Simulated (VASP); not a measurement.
# SiCl5 (P6/mmm) in VASP: notebook

SiCl5 is run at these levels: PBE; tasks: single point, relaxation of cell and atoms.

All numbers are computed with VASP 6.6.1; they aren't measurements. Logs are shortened: lines on timing, memory, paths and dates and some standing lists are left out, and cuts for length are marked.

### 1 The cell of the first run

It takes space group P6/mmm (No. 191, hexagonal). The conventional cell has a = 6.106 Å, b = 6.106 Å, c = 4.860 Å, α = 90.00°, β = 90.00°, γ = 120.00°. Si (site symmetry 6/mmm) has 2 Cl at 2.43 Å within 3.2 Å. Within 3.0 Å of Cl (site symmetry 3m) lie 2 Cl at 2.26 to 2.60 Å. Within 3.2 Å of Cl (site symmetry 6/mmm) lie 2 Si at 2.43 Å.

The cell was generated, and may not be a known phase.

### 2 Single point, PBE

The input, INCAR:

```
SYSTEM = SiCl5
  PREC = Accurate
  ENCUT = 500
  EDIFF = 1E-6
  ISMEAR = 0
  SIGMA = 0.2
  LREAL = .False.
  LASPH = .True.
  NELM = 120
  ALGO = Normal
  ISIF = 2
  LWAVE = .False.
  LCHARG = .True.
  GGA = PE
  LELF = .True.
  LVHAR = .True.
  NBANDS = 28
  GGA_COMPAT = .False.
```

The input, KPOINTS:

```
Automatic mesh
0
Gamma
  3 3 3
  0 0 0
```

The input, POSCAR:

```
SiCl5
1.0
    6.1058877272      0.0000000000      0.0000000000
   -3.0529438636      5.2878538844      0.0000000000
    0.0000000000      0.0000000000      4.8598755525
Si Cl
1 5
Direct
    0.0000000000      0.0000000000      0.0000000000
    0.3333333333      0.6666666667      0.7325411373
    0.3333333333      0.6666666667      0.2674588627
    0.6666666667      0.3333333333      0.2674588627
    0.6666666667      0.3333333333      0.7325411373
    0.0000000000      0.0000000000      0.5000000000
```

Potentials or basis: VASP PAW PBE potentials, release 64 (Si, Cl).

On the command line:

```bash
$ cat potpaw_PBE.64/Si/POTCAR potpaw_PBE.64/Cl/POTCAR > POTCAR
$ mpirun -np 1 vasp_std > vasp.out
```

OUTCAR:

```text
SYSTEM = SiCl5
   PREC = Accurate
   ENCUT = 500
   EDIFF = 1E-6
   ISMEAR = 0
   LREAL = .False.
   LASPH = .True.
   NELM = 120
   ISIF = 2
   GGA = PE

 ion  position               nearest neighbor table
   1  0.000  0.000  0.000-   6 2.43   6 2.43
   2  0.333  0.667  0.733-   3 2.26   3 2.60
   3  0.333  0.667  0.267-   2 2.26   2 2.60
   4  0.667  0.333  0.267-   5 2.26   5 2.60
   5  0.667  0.333  0.733-   4 2.26   4 2.60
   6  0.000  0.000  0.500-   1 2.43   1 2.43

  LATTYP: Found a hexagonal cell.
 ALAT       =     6.1058877272
 C/A-ratio  =     0.7959326751

  Lattice vectors:

 A1 = (   6.1058877272,   0.0000000000,   0.0000000000)
 A2 = (  -3.0529438636,   5.2878538844,   0.0000000000)
 A3 = (   0.0000000000,   0.0000000000,   4.8598755525)

Analysis of symmetry for initial positions (statically):
=====================================================================
 Subroutine PRICEL returns:
 Original cell was already a primitive cell.

 Routine SETGRP: Setting up the symmetry group for a
 hexagonal supercell.

 Subroutine GETGRP returns: Found 24 space group operations
 (whereof 24 operations were pure point group operations)
 out of a pool of 24 trial point group operations.

The static configuration has the point symmetry D_6h.

Analysis of symmetry for dynamics (positions and initial velocities):
=====================================================================
 Subroutine PRICEL returns:
 Original cell was already a primitive cell.

 Routine SETGRP: Setting up the symmetry group for a
 hexagonal supercell.

 Subroutine GETGRP returns: Found 24 space group operations
 (whereof 24 operations were pure point group operations)
 out of a pool of 24 trial point group operations.

The dynamic configuration has the point symmetry D_6h.

 Subroutine INISYM returns: Found 24 space group operations
 (whereof 24 operations are pure point group operations),
 and found     1 'primitive' translations

----------------------------------------------------------------------------------------

                                     Primitive cell

  volume of cell :     156.9110

  direct lattice vectors                    reciprocal lattice vectors
     6.105887727  0.000000000  0.000000000     0.163776349  0.094556319  0.000000000
    -3.052943864  5.287853884  0.000000000     0.000000000  0.189112638  0.000000000
     0.000000000  0.000000000  4.859875553     0.000000000  0.000000000  0.205766586

  length of vectors
     6.105887727  6.105887727  4.859875553     0.189112638  0.189112638  0.205766586

  position of ions in fractional coordinates (direct lattice)
     0.000000000  0.000000000  0.000000000
     0.333333333  0.666666667  0.732541137
     0.333333333  0.666666667  0.267458863
     0.666666667  0.333333333  0.267458863
     0.666666667  0.333333333  0.732541137
     0.000000000  0.000000000  0.500000000

  ion indices of the primitive-cell ions
   primitive index   ion index
                 1           1
                 2           2
                 3           3
                 4           4
                 5           5
                 6           6

----------------------------------------------------------------------------------------

 KPOINTS: Automatic mesh

Automatic generation of k-mesh.
 Grid dimensions read from file:
 generate k-points for:    3    3    3

 Generating k-lattice:

  Cartesian coordinates                     Fractional coordinates (reciprocal lattice)
     0.054592116  0.031518773  0.000000000     0.333333333  0.000000000  0.000000000
     0.000000000  0.063037546  0.000000000     0.000000000  0.333333333  0.000000000
     0.000000000  0.000000000  0.068588862     0.000000000  0.000000000  0.333333333

  Length of vectors
     0.063037546  0.063037546  0.068588862

  Shift w.r.t. Gamma in fractional coordinates (k-lattice)
     0.000000000  0.000000000  0.000000000

 Subroutine IBZKPT returns following result:
 ===========================================

 Found      6 irreducible k-points:

 Following reciprocal coordinates:
            Coordinates               Weight
  0.000000  0.000000  0.000000      1.000000
  0.333333 -0.000000  0.000000      6.000000
  0.333333  0.333333  0.000000      2.000000
  0.000000  0.000000  0.333333      2.000000
  0.333333 -0.000000  0.333333     12.000000
  0.333333  0.333333  0.333333      4.000000
   k-points           NKPTS =      6   k-points in BZ     NKDIM =      6   number of bands    NBANDS=     28
   number of dos      NEDOS =    301   number of ions     NIONS =      6
   total plane-waves  NPLWV =  82944
   dimension x,y,z NGX =    48 NGY =   48 NGZ =   36
   dimension x,y,z NGXF=    96 NGYF=   96 NGZF=   72
   ions per type =               1   5
   NGX,Y,Z   is equivalent  to a cutoff of  13.07, 13.07, 12.31 a.u.
   NGXF,Y,Z  is equivalent  to a cutoff of  26.14, 26.14, 24.63 a.u.
 SYSTEM =  SiCl5
   PREC   = accura    normal or accurate (medium, high low for compatibility)
   ISTART =      0    job   : 0-new  1-cont  2-samecut
   ICHARG =      2    charge: 1-file 2-atom 10-const
   ISPIN  =      1    spin polarized calculation?
   LNONCOLLINEAR =      F non collinear calculations
   LSORBIT =      F    spin-orbit coupling
   LASPH  =      T    aspherical Exc in radial PAW
   ENCUT  =  500.0 eV  36.75 Ry    6.06 a.u.  11.13 11.13  8.86*2*pi/ulx,y,z
   NELM   =    120;   NELMIN=  2; NELMDL= -5     # of ELM steps
   EDIFF  = 0.1E-05   stopping-criterion for ELM
   LREAL  =      F    real-space projection
   EDIFFG = 0.1E-04   stopping-criterion for IOM
   NSW    =      0    number of steps for IOM
   IBRION =     -1    ionic relax: 0-MD 1-quasi-New 2-CG
   NFREE  =      0    steps in history (QN), initial steepest desc. (CG)
   ISIF   =      2    stress and relaxation
   ISYM   =      2    0-nonsym 1-usesym 2-fastsym
   POTIM  = 0.5000    time-step for ionic-motion
   TEBEG  =    0.0;   TEEND  =   0.0 temperature during run
   PSTRESS=    0.0 pullay stress
   NELECT =      39.0000    total number of electrons
   NUPDOWN=      -1.0000    fix difference up-down
   EMIN   =  10.00;   EMAX   =-10.00  energy-range for DOS
   EFERMI =   0.00;   METHOD = LEGACY
   ISMEAR =     0;   SIGMA  =   0.20  broadening in eV -4-tet -1-fermi 0-gaus
   EFERMI_NEDOS =   21; number of points for ismear=-14 and -15
   IALGO  =     38    algorithm
   IMIX   =      4    mixing-type and parameters
     AMIX     =   0.40;   BMIX     =  1.00
     AMIX_MAG =   1.60;   BMIX_MAG =  1.00
  volume/ion in A,a.u.               =      26.15       176.48
  Fermi-wavevector in a.u.,A,eV,Ry     =   1.029308  1.945110 14.415024  1.059474
  Thomas-Fermi vector in A             =   2.163349
   LORBIT       =      0    0 simple, 1 ext, 2 COOP (PROOUT), +10 PAW based schemes
   GGA     = PE    functional components
   LHFCALC =     F    Hartree Fock is set to
   AEXX    =    0.0000 exact exchange contribution
   IVDW    =     0    specifies the selected vdW correction
   LEPSILON=     F    determine dielectric tensor
   LRPA    =     F    only Hartree local field effects (RPA)
 non-spin polarized calculation
 Gauss-broadening in eV      SIGMA  =   0.20
  energy-cutoff  :      500.00
  volume of cell :      156.91
 maximum number of plane-waves:      3999
 NGX is ok and might be reduce to    48

 number of electron      38.9999996 magnetization

 Free energy of the ion-electron system (eV)
  ---------------------------------------------------
  ext. energy  EPLUGINS =         0.00000000
  ---------------------------------------------------
  free energy    TOTEN  =       -13.23905305 eV

  energy without entropy =      -13.11908667  energy(sigma->0) =      -13.17906986

 E-fermi :   1.7654     XC(G=0):  -8.3521

 val. band max:        1.7421174733   @ k =   0.0000   0.0000   0.3333
 cond. band min:       1.8140647749   @ k =   0.3333   0.3333   0.3333
 fundamental gap:      0.0719473016
 Fermi energy:         1.7654345777

 k-point     1 :       0.0000    0.0000    0.0000
  band No.  band energies     occupation
      1     -14.6733      2.00000
      2     -14.2865      2.00000
      3     -13.8536      2.00000
      4     -11.4062      2.00000
      5     -11.1163      2.00000
      6      -5.1357      2.00000
[... 20 lines left out ...]
     27       8.8919      0.00000
     28       8.9330      0.00000

 k-point     2 :       0.3333   -0.0000    0.0000
  band No.  band energies     occupation
      1     -14.5715      2.00000
      2     -14.3608      2.00000
      3     -13.8959      2.00000
      4     -11.3457      2.00000
      5     -11.1790      2.00000
      6      -4.9725      2.00000
[... 20 lines left out ...]
     27       8.7993      0.00000
     28       9.0544      0.00000

 k-point     3 :       0.3333    0.3333    0.0000
  band No.  band energies     occupation
      1     -14.4557      2.00000
      2     -14.4557      2.00000
      3     -13.9247      2.00000
      4     -11.2629      2.00000
      5     -11.2629      2.00000
      6      -4.7579      2.00000
[... 20 lines left out ...]
     27       8.9415      0.00000
     28       9.0156      0.00000

 k-point     4 :       0.0000    0.0000    0.3333
  band No.  band energies     occupation
      1     -14.2804      2.00000
      2     -13.8751      2.00000
      3     -13.7366      2.00000
      4     -12.3776      2.00000
      5     -12.0511      2.00000
      6      -6.5639      2.00000
[... 20 lines left out ...]
     27      10.0812      0.00000
     28      10.3719      0.00000

 k-point     5 :       0.3333   -0.0000    0.3333
  band No.  band energies     occupation
      1     -14.1675      2.00000
      2     -13.9499      2.00000
      3     -13.7874      2.00000
      4     -12.3087      2.00000
      5     -12.1213      2.00000
      6      -6.6126      2.00000
[... 20 lines left out ...]
     27      10.1043      0.00000
     28      10.1993      0.00000

 k-point     6 :       0.3333    0.3333    0.3333
  band No.  band energies     occupation
      1     -14.0378      2.00000
      2     -14.0378      2.00000
      3     -13.8359      2.00000
      4     -12.2152      2.00000
      5     -12.2152      2.00000
      6      -6.6403      2.00000
[... 20 lines left out ...]
     27       9.6415      0.00000
     28      10.6331      0.00000

------------------------ aborting loop because EDIFF is reached ----------------------------------------

  FORCE on cell =-STRESS in cart. coord.  units (eV):
  Direction    XX          YY          ZZ          XY          YZ          ZX
  --------------------------------------------------------------------------------------
  -------------------------------------------------------------------------------------
  Total       -0.1139283     -0.1139283     -0.2449812      0.0000000     -0.0000000      0.0000000
  in kB       -1.1632916     -1.1632916     -2.5014394      0.0000000     -0.0000000      0.0000000
  external PRESSURE =      -1.6093409 kB  Pullay stress =       0.0000000 kB

 VOLUME and BASIS-vectors are now :
 -----------------------------------------------------------------------------
  energy-cutoff  :      500.00
  volume of cell :      156.91
      direct lattice vectors                 reciprocal lattice vectors
     6.105887727  0.000000000  0.000000000     0.163776349  0.094556319  0.000000000
    -3.052943864  5.287853884  0.000000000     0.000000000  0.189112638  0.000000000
     0.000000000  0.000000000  4.859875553     0.000000000  0.000000000  0.205766586

 POSITION                                       TOTAL-FORCE (eV/Angst)
 -----------------------------------------------------------------------------------
      0.00000      0.00000      0.00000         0.000000      0.000000      0.000000
     -0.00000      3.52524      3.56006         0.000000      0.000000     -0.075061
     -0.00000      3.52524      1.29982         0.000000      0.000000      0.075061
      3.05294      1.76262      1.29982        -0.000000      0.000000      0.075061
      3.05294      1.76262      3.56006        -0.000000     -0.000000     -0.075061
      0.00000      0.00000      2.42994         0.000000      0.000000      0.000000
 -----------------------------------------------------------------------------------
    total drift:                               -0.000000      0.000000      0.000000

  FREE ENERGIE OF THE ION-ELECTRON SYSTEM (eV)
  ---------------------------------------------------
  free  energy   TOTEN  =       -13.2390530478 eV

  energy  without entropy=      -13.1190866701  energy(sigma->0) =      -13.17906986
```

Run time: 30 s. Hardware: 1 thread of Intel Xeon 8481C, shared host; peak memory 0.27 GiB.

Results:

```yaml
Free_energy: -13.2391 eV
Pressure: -0.2 GPa
Largest_force: 0.075 eV/Å
Band_gap_on_the_k_mesh: zero (an odd number of electrons rules out a gap without spin polarisation)
```

Forces in eV/Å, atoms in the order of the input:
```
Si   0.000  0.000  0.000
Cl   0.000  0.000 -0.075
Cl   0.000  0.000  0.075
Cl   0.000  0.000  0.075
Cl   0.000  0.000 -0.075
Cl   0.000  0.000  0.000
```

Caveat: the k points lie up to 0.43 Å⁻¹ apart, too coarse for converged energies and pressures of a metal; an odd number of electrons without spin polarisation forces a metal; a magnetic or distorted state may lie lower.

### 3 Relaxation of cell and atoms, PBE

This run uses another cell than the first one, of 27.84 Å³/atom.

The input, INCAR:

```
SYSTEM = SiCl5
  PREC = Accurate
  ENCUT = 500
  EDIFF = 1E-7
  ISMEAR = 0
  SIGMA = 0.2
  LREAL = .False.
  LASPH = .True.
  NELM = 120
  ALGO = Normal
  ISIF = 3
  LWAVE = .False.
  LCHARG = .False.
  GGA = PE
  IBRION = 2
  NSW = 36
  EDIFFG = -0.08
  GGA_COMPAT = .False.
  NELMIN = 4
```

KPOINTS is that of step 2.

The input, POSCAR:

```
SiCl5
1.0
    6.1362287700      0.0000000000      0.0000000000
   -3.0681143900      5.3141300000      0.0000000000
    0.0000000000      0.0000000000      5.1222738800
Si Cl
1 5
Direct
    0.0000000000      0.0000000000      0.0000000000
    0.3333333300      0.6666666700      0.0000000000
    0.6666666700      0.3333333300      0.0000000000
    0.5000000000      0.0000000000      0.5000000000
    0.5000000000      0.5000000000      0.5000000000
    0.0000000000      0.5000000000      0.5000000000
```

Potentials or basis: VASP PAW PBE potentials, release 64 (Si, Cl).

On the command line:

```bash
$ cat potpaw_PBE.64/Si/POTCAR potpaw_PBE.64/Cl/POTCAR > POTCAR
$ mpirun -np 1 vasp_std > vasp.out
```

Wall time 6.9 min (1 thread of Intel Xeon 8481C, shared host); peak memory 0.29 GiB.

Results (log left out):

* Free energy: -12.2377 eV
* Relaxed volume: 27.46 Å³/atom
* Relaxed cell: a = 5.124 Å, b = 5.124 Å, c = 7.246 Å, α = 90.00°, β = 90.00°, γ = 120.00°
* Space group after relaxing (to 0.1 Å): P6/mmm (No. 191)
* Pressure after relaxing: -0.1 GPa
* Band gap on the k mesh: zero (an odd number of electrons rules out a gap without spin polarisation)

Stress tensor (GPa, compression positive):
```
-0.12  0.00  0.00
 0.00 -0.12  0.00
 0.00  0.00  0.02
```

Final structure:
```cif
data_structure
_symmetry_space_group_name_H-M 'P 1'
_symmetry_Int_Tables_number 1
_cell_length_a 5.1239
_cell_length_b 5.1239
_cell_length_c 7.2460
_cell_angle_alpha 90.000
_cell_angle_beta 90.000
_cell_angle_gamma 120.000
_cell_volume 164.75
loop_
_atom_site_label
_atom_site_type_symbol
_atom_site_fract_x
_atom_site_fract_y
_atom_site_fract_z
_atom_site_occupancy
Si1 Si 0.00000 0.00000 0.00000 1
Cl1 Cl 0.33333 0.66667 0.00000 1
Cl2 Cl 0.66667 0.33333 0.00000 1
Cl3 Cl 0.50000 0.00000 0.50000 1
Cl4 Cl 0.50000 0.50000 0.50000 1
Cl5 Cl 0.00000 0.50000 0.50000 1
```

Levels at points of the mesh, in eV from the Fermi level:
| k point | band 15 | band 16 | band 17 | band 18 | band 19 | band 20 | band 21 | band 22 | band 23 |
| --- | --- | --- | --- | --- | --- | --- | --- | --- | --- |
| (0.00, 0.00, 0.00) | -1.85 | -0.83 | -0.78 | -0.78 | 1.49 | 1.58 | 2.37 | 2.37 | 3.56 |

Caveat: the k points lie up to 0.47 Å⁻¹ apart in the final cell, too coarse for converged energies and pressures of a metal; a cell axis changed by over 15 % at a fixed basis, so the end point is rough; this functional lacks dispersion, which binds layers or chains, so the pressure and a relaxed spacing across them are unreliable; an odd number of electrons without spin polarisation forces a metal; a magnetic or distorted state may lie lower.

The gap in the log of VASP goes by the Fermi energy; the results here count the filled bands.